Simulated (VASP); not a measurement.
# CaS (P1) in VASP: a series of runs, part 2 of 2

VASP 6.6.1. Earlier steps stand in the parts before.

**3. Single point, PBE**

INCAR

```
ALGO     = Normal         # electronic algorithm
EDIFF    = 1E-6           # SCF threshold, eV
ENCUT    = 500            # plane-wave cutoff, eV
GGA      = PE             # functional
GGA_COMPAT= F            
ISIF     = 2              # what is computed and relaxed
ISMEAR   = -1             # smearing method
LASPH    = T              # aspherical terms in the spheres
LCHARG   = F              # write CHGCAR
LREAL    = F              # projectors in reciprocal space
LWAVE    = F              # write WAVECAR
NBANDS   = 78             # bands
NELM     = 120            # most SCF steps
PREC     = Accurate       # precision mode
SIGMA    = 0.02           # smearing width, eV
```

KPOINTS

```
k-points
0
Gamma
  4 4 4
```

POSCAR

```
CaS
1.0
    0.0000000000      5.6860000000     -5.6860000000
    5.6860000000      5.6860000000      0.0000000000
    5.6860000000      0.0000000000     -5.6860000000
Ca S
8 8
Direct
    0.5064816365      0.0007147041      0.4932214880
    0.4881973455      0.5091589507      0.5010685546
    0.0061841606      0.9989205204      0.5114031007
    0.9955832731      0.4970331411      0.4939090079
    0.4971450416      0.0015500981      0.9970601316
    0.4920299675      0.4984946758      0.0135187712
    0.9889495442      0.0086571079      0.0029928959
    0.0109001037      0.4893259153      0.0032767729
    0.2485571105      0.7550324482      0.2441337542
    0.2608660941      0.2455730687      0.2438545764
    0.7475689690      0.7545003891      0.2347976734
    0.7575685755      0.2456783253      0.2500282514
    0.2453397877      0.7527409032      0.7591233677
    0.2441451645      0.2477524632      0.7487405867
    0.7633021942      0.7478290406      0.7473938009
    0.7508146230      0.2460741093      0.7513630466
```

Potentials or basis: VASP PAW PBE potentials, release 64 (Ca_sv, S).

Run with:

```
cat potpaw_PBE.64/Ca_sv/POTCAR potpaw_PBE.64/S/POTCAR > POTCAR
mpirun -np 1 vasp_std > vasp.out
```

OUTCAR:

```text
EDIFF = 1E-6
   ENCUT = 500
   GGA = PE
   ISIF = 2
   ISMEAR = -1
   LASPH = T
   LREAL = F
   NELM = 120
   PREC = Accurate

 ion  position               nearest neighbor table
   1  0.506  0.001  0.493-  10 2.81  12 2.82  14 2.86  11 2.87  13 2.90  15 2.91
   2  0.488  0.509  0.501-   9 2.82  13 2.85  11 2.87  14 2.88  16 2.92  12 2.93
   3  0.006  0.999  0.511-  13 2.77  16 2.77  15 2.81  10 2.85  12 2.90   9 2.91
   4  0.996  0.497  0.494-  16 2.82  10 2.85  14 2.86  15 2.87  11 2.88   9 2.91
[... 2137 lines left out ...]
  Total        2.6125613      2.4713914      2.4561925      0.0487865      0.0375898      0.0396091
  in kB       11.3848289     10.7696489     10.7034166      0.2125982      0.1638060      0.1726058
  external PRESSURE =      10.9526315 kB  Pullay stress =       0.0000000 kB

 VOLUME and BASIS-vectors are now :
 -----------------------------------------------------------------------------
  energy-cutoff  :      500.00
  volume of cell :      367.66
      direct lattice vectors                 reciprocal lattice vectors
     0.000000000  5.686000000 -5.686000000    -0.087935280  0.087935280 -0.087935280
     5.686000000  5.686000000  0.000000000     0.087935280  0.087935280  0.087935280
     5.686000000  0.000000000 -5.686000000     0.087935280 -0.087935280 -0.087935280

 POSITION                                       TOTAL-FORCE (eV/Angst)
 -----------------------------------------------------------------------------------
      2.80852      2.88392     -5.68431         0.081793     -0.126795     -0.333872
      5.74415      5.67097     -5.62497        -0.203971      0.004299     -0.188946
      8.58770      5.71503     -2.94300        -0.287028     -0.220533      0.356810
      5.63450      8.48702     -8.46925         0.344377      0.172392     -0.100187
      5.67810      2.83558     -8.49605        -0.333700      0.029633      0.070788
      2.91131      5.63212     -2.87455        -0.287238      0.574523      0.040200
[... 8 lines left out ...]
      8.50184      8.59229     -8.58982        -0.062372     -0.307694      0.259420
      5.67143      5.66831     -8.54138         0.259455      0.111806      0.339172
 -----------------------------------------------------------------------------------
    total drift:                                0.000376      0.000104      0.000079

  FREE ENERGIE OF THE ION-ELECTRON SYSTEM (eV)
  ---------------------------------------------------
  free  energy   TOTEN  =       -82.6896627221 eV

  energy  without entropy=      -82.6896627221  energy(sigma->0) =      -82.68966272
```

OSZICAR:

```text
N       E                     dE             d eps       ncg     rms          rms(c)
DAV:   1     0.127125706691E+04    0.12713E+04   -0.59394E+04  5616   0.151E+03
DAV:   2     0.212632184850E+02   -0.12500E+04   -0.12164E+04  6716   0.438E+02
DAV:   3    -0.780134157000E+02   -0.99277E+02   -0.98266E+02  7438   0.105E+02
DAV:   4    -0.843648241215E+02   -0.63514E+01   -0.63422E+01  9648   0.256E+01
DAV:   5    -0.847822929511E+02   -0.41747E+00   -0.41736E+00  8316   0.456E+00    0.144E+01
DAV:   6    -0.826839921361E+02    0.20983E+01   -0.61487E+00  6586   0.559E+00    0.103E+01
DAV:   7    -0.826361191843E+02    0.47873E-01   -0.15392E+00  7480   0.329E+00    0.495E+00
DAV:   8    -0.826864913306E+02   -0.50372E-01   -0.33932E-01  7072   0.196E+00    0.833E-01
DAV:   9    -0.826849327201E+02    0.15586E-02   -0.33181E-02  7224   0.548E-01    0.285E-01
DAV:  10    -0.826885281876E+02   -0.35955E-02   -0.80702E-03  9144   0.233E-01    0.141E-01
DAV:  11    -0.826896141337E+02   -0.10859E-02   -0.99079E-04  7096   0.106E-01    0.600E-02
DAV:  12    -0.826896529035E+02   -0.38770E-04   -0.20058E-04  7272   0.583E-02    0.238E-02
DAV:  13    -0.826896634172E+02   -0.10514E-04   -0.27111E-05  7496   0.176E-02    0.456E-03
DAV:  14    -0.826896627221E+02    0.69510E-06   -0.19437E-06  4640   0.539E-03
   1 F= -.82689663E+02 E0= -.82689663E+02  d E =-.113844E-10
```

Run time: 35 min. Hardware: 1 thread of Intel Xeon Platinum 8259CL at 2.50GHz (Skylake/Cascade Lake), shared host; peak memory 0.93 GiB.

What came out:

```
Free energy            : -82.6897 eV
Pressure               : 1.1 GPa
Largest force          : 0.644 eV/Å
Band gap on the k mesh : 2.34 eV
```

Forces on the atoms (eV/Å):
```
Ca   0.082 -0.127 -0.334
Ca  -0.204  0.004 -0.189
Ca  -0.287 -0.221  0.357
Ca   0.344  0.172 -0.100
Ca  -0.334  0.030  0.071
Ca  -0.287  0.575  0.040
Ca  -0.243  0.033 -0.185
Ca   0.066 -0.034  0.475
S    0.159 -0.205 -0.150
S    0.260 -0.208 -0.023
S    0.242 -0.214 -0.461
S    0.376 -0.076  0.053
S   -0.304  0.169 -0.136
S   -0.068  0.298 -0.017
S   -0.062 -0.308  0.259
S    0.259  0.112  0.339
```
